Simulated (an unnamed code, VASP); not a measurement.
Two plane-wave programs on RbBr3

```
CELL_PARAMETERS angstrom
-2.25857 2.25857 6.43700
2.25857 -2.25857 6.43700
2.25857 2.25857 -6.43700
ATOMIC_POSITIONS crystal
Rb 0.00000 0.00000 0.00000
Br 0.75000 0.25000 0.50000
Br 0.25000 0.75000 0.50000
Br 0.50000 0.50000 0.00000
```

Alike in both runs: task single point; functional PBE; k mesh 14 × 14 × 14; occupations methfessel-paxton of order 1, width 0.05 eV; no spin polarisation.

|  | VASP | unnamed code |
| --- | --- | --- |
| version | VASP 6.6.1 | unnamed code |
| potentials or method | VASP PAW PBE potentials, release 64 (Rb_sv, Br) | scalar-relativistic, plane waves, PAW |
| plane-wave cutoff (eV) | 500 | 420 |
| valence electrons in the cell | 30 | 30 |

```tsv
	VASP	unnamed code	unnamed code less VASP
gap on the k mesh at the Fermi level (eV)	none	none	-
pressure (GPa)	0.7	0.7	-0.04
traceless stress, the component that is largest in VASP (GPa)	0.36	0.39	+0.030
```

A gap of «none» marks a metal or a gap that the smearing closes. With one functional, cell and mesh, what is left measures potentials, basis and numerics.
